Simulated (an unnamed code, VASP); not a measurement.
**Two plane-wave programs on In**

```
CELL_PARAMETERS angstrom
-1.59754 1.59754 2.49827
1.59754 -1.59754 2.49827
1.59754 1.59754 -2.49827
ATOMIC_POSITIONS crystal
In 0.00000 0.00000 0.00000
```

Alike in both runs: task single point; functional PBEsol; k mesh 18 × 18 × 18; occupations gaussian, width 0.1 eV; non-collinear spin, spin-orbit coupling.

|  | VASP | unnamed code |
| --- | --- | --- |
| version | VASP 6.6.1 | unnamed code |
| potentials or method | VASP PAW PBE potentials, release 64 (In_d) | plane waves, PAW |
| plane-wave cutoff (eV) | 500 | 420 |
| valence electrons in the cell | 13 | 13 |

```tsv
	VASP	unnamed code	unnamed code less VASP
pressure (GPa)	-0.1	-0.1	-0.01
```

VASP's potentials were made for PBE, not for PBEsol. The functional is the same, so the differences come from potentials, cutoffs and numerics.

Run times:

|  | VASP | unnamed code |
| --- | --- | --- |
| wall time | not given | 145 s |
| run on | 1 core | 1 thread |
| processor | Intel Xeon 8259CL | Intel Xeon Platinum 8175M (Skylake/Cascade Lake) |
| launch command | `mpirun -np 1 vasp_ncl > vasp.out` | `dft run input.yaml --threads 1 --pin off --max-ram 3072MiB --backend cpu --events-out ev --progress --plain --runs-dir out` |

Each time is that of a single run on a host shared with other jobs, which can slow it. A time includes anything else that the run computed. The unnamed code was a development build.
